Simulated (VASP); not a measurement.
# TiSn5 (P6/mmm) in VASP: further runs

TiSn5 is run at these levels: PBE; tasks: single point.

Everything below comes from runs of VASP 6.6.1. Logs are shortened: lines on timing, memory, paths and dates and some standing lists are left out, and cuts for length are marked.

**1. The cell of the first run**

The structure is hexagonal, space group P6/mmm (No. 191). Conventional cell: a = 5.916 Å, b = 5.916 Å, c = 4.889 Å, α = 90.00°, β = 90.00°, γ = 120.00°. Ti (site symmetry 6/mmm) has 18 Sn at 3.42 to 3.84 Å within 4.5 Å. Within 3.9 Å of Sn (site symmetry -6m2) lie 9 Sn at 2.98 to 3.42 Å and 3 Ti at 3.42 Å. Within 3.9 Å of Sn (site symmetry mmm) lie 8 Sn at 2.96 to 2.98 Å and 4 Ti at 3.84 Å.

The cell was generated, and may not be a known phase.

**2. Single point, PBE**

Contents of INCAR:

```
SYSTEM = TiSn5
ALGO = Fast
EDIFF = 1E-6
ENCUT = 520
GGA = PE
ISIF = 2
ISMEAR = 0
LASPH = .TRUE.
LCHARG = .FALSE.
LREAL = .FALSE.
LWAVE = .FALSE.
NBANDS = 50
NELM = 100
PREC = Accurate
SIGMA = 0.1
```

Contents of KPOINTS:

```
k-points
0
G
  3 3 4
  0 0 0
```

Contents of POSCAR:

```
TiSn5
1.0
    5.9162133800      0.0000000000      0.0000000000
   -2.9581066900      5.1235910800      0.0000000000
    0.0000000000      0.0000000000      4.8885785500
Ti Sn
1 5
Direct
    0.0000000000      0.0000000000      0.0000000000
    0.3333333300      0.6666666700      0.0000000000
    0.6666666700      0.3333333300      0.0000000000
    0.5000000000      0.0000000000      0.5000000000
    0.5000000000      0.5000000000      0.5000000000
    0.0000000000      0.5000000000      0.5000000000
```

Potentials or basis: VASP PAW PBE potentials, release 64 (Ti_sv, Sn_d).

Started as:

```
$ cat potpaw_PBE.64/Ti_sv/POTCAR potpaw_PBE.64/Sn_d/POTCAR > POTCAR
$ mpirun -np 1 vasp_std > vasp.out
```

OUTCAR:

```text
SYSTEM = TiSn5
   EDIFF = 1E-6
   ENCUT = 520
   GGA = PE
   ISIF = 2
   ISMEAR = 0
   LASPH = .TRUE.
   LREAL = .FALSE.
   NELM = 100
   PREC = Accurate

 ion  position               nearest neighbor table
   1  0.000  0.000  0.000-
   2  0.333  0.667  0.000-   4 2.98   4 2.98   6 2.98   6 2.98   5 2.98   5 2.98   3 3.42   3 3.42
                             3 3.42
   3  0.667  0.333  0.000-   4 2.98   4 2.98   6 2.98   6 2.98   5 2.98   5 2.98   2 3.42   2 3.42
                             2 3.42
   4  0.500  0.000  0.500-   5 2.96   6 2.96   5 2.96   6 2.96   2 2.98   3 2.98   2 2.98   3 2.98

   5  0.500  0.500  0.500-   4 2.96   4 2.96   6 2.96   6 2.96   2 2.98   3 2.98   2 2.98   3 2.98

   6  0.000  0.500  0.500-   4 2.96   4 2.96   5 2.96   5 2.96   2 2.98   3 2.98   2 2.98   3 2.98

  LATTYP: Found a hexagonal cell.
 ALAT       =     5.9162133800
 C/A-ratio  =     0.8263019327

  Lattice vectors:

 A1 = (   5.9162133800,   0.0000000000,   0.0000000000)
 A2 = (  -2.9581066900,   5.1235910800,   0.0000000000)
 A3 = (   0.0000000000,   0.0000000000,   4.8885785500)

Analysis of symmetry for initial positions (statically):
=====================================================================
 Subroutine PRICEL returns:
 Original cell was already a primitive cell.

 Routine SETGRP: Setting up the symmetry group for a
 hexagonal supercell.

 Subroutine GETGRP returns: Found 24 space group operations
 (whereof 24 operations were pure point group operations)
 out of a pool of 24 trial point group operations.

The static configuration has the point symmetry D_6h.

Analysis of symmetry for dynamics (positions and initial velocities):
=====================================================================
 Subroutine PRICEL returns:
 Original cell was already a primitive cell.

 Routine SETGRP: Setting up the symmetry group for a
 hexagonal supercell.

 Subroutine GETGRP returns: Found 24 space group operations
 (whereof 24 operations were pure point group operations)
 out of a pool of 24 trial point group operations.

The dynamic configuration has the point symmetry D_6h.

 Subroutine INISYM returns: Found 24 space group operations
 (whereof 24 operations are pure point group operations),
 and found     1 'primitive' translations

[... 85 lines left out ...]
   NELM   =    100;   NELMIN=  2; NELMDL= -5     # of ELM steps
   EDIFF  = 0.1E-05   stopping-criterion for ELM
   LREAL  =      F    real-space projection
   EDIFFG = 0.1E-04   stopping-criterion for IOM
   NSW    =      0    number of steps for IOM
   IBRION =     -1    ionic relax: 0-MD 1-quasi-New 2-CG
   NFREE  =      0    steps in history (QN), initial steepest desc. (CG)
   ISIF   =      2    stress and relaxation
   ISYM   =      2    0-nonsym 1-usesym 2-fastsym
   POTIM  = 0.5000    time-step for ionic-motion
   TEBEG  =    0.0;   TEEND  =   0.0 temperature during run
   PSTRESS=    0.0 pullay stress
   NELECT =      82.0000    total number of electrons
   NUPDOWN=      -1.0000    fix difference up-down
   EMIN   =  10.00;   EMAX   =-10.00  energy-range for DOS
   EFERMI =   0.00;   METHOD = LEGACY
   ISMEAR =     0;   SIGMA  =   0.10  broadening in eV -4-tet -1-fermi 0-gaus
   EFERMI_NEDOS =   21; number of points for ismear=-14 and -15
   IALGO  =     68    algorithm
   IMIX   =      4    mixing-type and parameters
     AMIX     =   0.40;   BMIX     =  1.00
     AMIX_MAG =   1.60;   BMIX_MAG =  1.00
  volume/ion in A,a.u.               =      24.70       166.67
  Fermi-wavevector in a.u.,A,eV,Ry     =   1.344041  2.539869 24.578189  1.806446
  Thomas-Fermi vector in A             =   2.472066
   LORBIT       =      0    0 simple, 1 ext, 2 COOP (PROOUT), +10 PAW based schemes
   GGA     = PE    functional components
   LHFCALC =     F    Hartree Fock is set to
   AEXX    =    0.0000 exact exchange contribution
   IVDW    =     0    specifies the selected vdW correction
   LEPSILON=     F    determine dielectric tensor
   LRPA    =     F    only Hartree local field effects (RPA)
 non-spin polarized calculation
 RMM-DIIS sequential band-by-band and
 Gauss-broadening in eV      SIGMA  =   0.10
  energy-cutoff  :      520.00
  volume of cell :      148.18
 maximum number of plane-waves:      4026
 NGX is ok and might be reduce to    48

 number of electron      82.0000020 magnetization

 Free energy of the ion-electron system (eV)
  ---------------------------------------------------
  ext. energy  EPLUGINS =         0.00000000
  ---------------------------------------------------
  free energy    TOTEN  =       -23.15925507 eV

  energy without entropy =      -23.12527366  energy(sigma->0) =      -23.14226437

 E-fermi :   8.7630     XC(G=0): -10.5593

 val. band max:        8.7004027149   @ k =   0.3333   0.0000   0.2500
 cond. band min:       8.7655669485   @ k =   0.0000   0.0000   0.2500
 fundamental gap:      0.0651642336
 Fermi energy:         8.7629992683

 k-point     1 :       0.0000    0.0000    0.0000
  band No.  band energies     occupation
      1     -49.0577      2.00000
      2     -25.4003      2.00000
      3     -25.2660      2.00000
      4     -25.2660      2.00000
      5     -13.2629      2.00000
      6     -13.1119      2.00000
[... 466 lines left out ...]
     49      12.1422      0.00000
     50      12.5640      0.00000

------------------------ aborting loop because EDIFF is reached ----------------------------------------

  FORCE on cell =-STRESS in cart. coord.  units (eV):
  Direction    XX          YY          ZZ          XY          YZ          ZX
  --------------------------------------------------------------------------------------
  -------------------------------------------------------------------------------------
  Total        6.4672328      6.4672328     17.8218155      0.0000000     -0.0000000      0.0000000
  in kB       69.9243104     69.9243103    192.6910921      0.0000000     -0.0000000      0.0000000
  external PRESSURE =     110.8465709 kB  Pullay stress =       0.0000000 kB

 VOLUME and BASIS-vectors are now :
 -----------------------------------------------------------------------------
  energy-cutoff  :      520.00
  volume of cell :      148.18
      direct lattice vectors                 reciprocal lattice vectors
     5.916213380  0.000000000  0.000000000     0.169027034  0.097587804  0.000000000
    -2.958106690  5.123591080  0.000000000     0.000000000  0.195175607  0.000000000
     0.000000000  0.000000000  4.888578550     0.000000000  0.000000000  0.204558440

 POSITION                                       TOTAL-FORCE (eV/Angst)
 -----------------------------------------------------------------------------------
      0.00000      0.00000      0.00000         0.000000      0.000000      0.000000
     -0.00000      3.41573      0.00000         0.000000      0.000000      0.000000
      2.95811      1.70786      0.00000        -0.000000     -0.000000     -0.000000
      2.95811      0.00000      2.44429         0.000000      0.000000      0.000000
      1.47905      2.56180      2.44429        -0.000000      0.000000      0.000000
     -1.47905      2.56180      2.44429        -0.000000      0.000000      0.000000
 -----------------------------------------------------------------------------------
    total drift:                                0.000000      0.000000     -0.000000

  FREE ENERGIE OF THE ION-ELECTRON SYSTEM (eV)
  ---------------------------------------------------
  free  energy   TOTEN  =       -23.1592550722 eV

  energy  without entropy=      -23.1252736622  energy(sigma->0) =      -23.14226437
```

stdout:

```text
POSCAR found type information on POSCAR TiSn
 POSCAR found :  2 types and       6 ions
 scaLAPACK will be used
 LDA part: xc-table for (Slater+PW92), standard interpolation
 POSCAR, INCAR and KPOINTS ok, starting setup
 FFT: planning ... GRIDC
 FFT: planning ... GRID_SOFT
 FFT: planning ... GRID
 WAVECAR not read
 entering main loop
WARNING in EDDRMM: call to ZHEGV failed, returncode =   8  4     49
WARNING in EDDRMM: call to ZHEGV failed, returncode =   8  4     39
WARNING in EDDRMM: call to ZHEGV failed, returncode =   6  3     36
WARNING in EDDRMM: call to ZHEGV failed, returncode =   8  4     46
```

It took 7.8 min on 1 thread of Intel Xeon 8259CL, shared host; peak memory 0.3 GiB.

What came out:

```
Free energy            : -23.1593 eV
Pressure               : 11.1 GPa
Band gap on the k mesh : zero (bands 41 and 42 overlap by 0.58 eV)
```

Stress tensor (GPa, compression positive):
```
 6.99  0.00  0.00
 0.00  6.99  0.00
 0.00  0.00 19.27
```

Caveat: the k points lie up to 0.41 Å⁻¹ apart, too coarse for converged energies and pressures of a metal; spin-orbit coupling is left out, which moves the levels of the heavy elements.

(Continued in part 2 of 2.)

The gap in the log of VASP goes by the Fermi energy; the results here count the filled bands.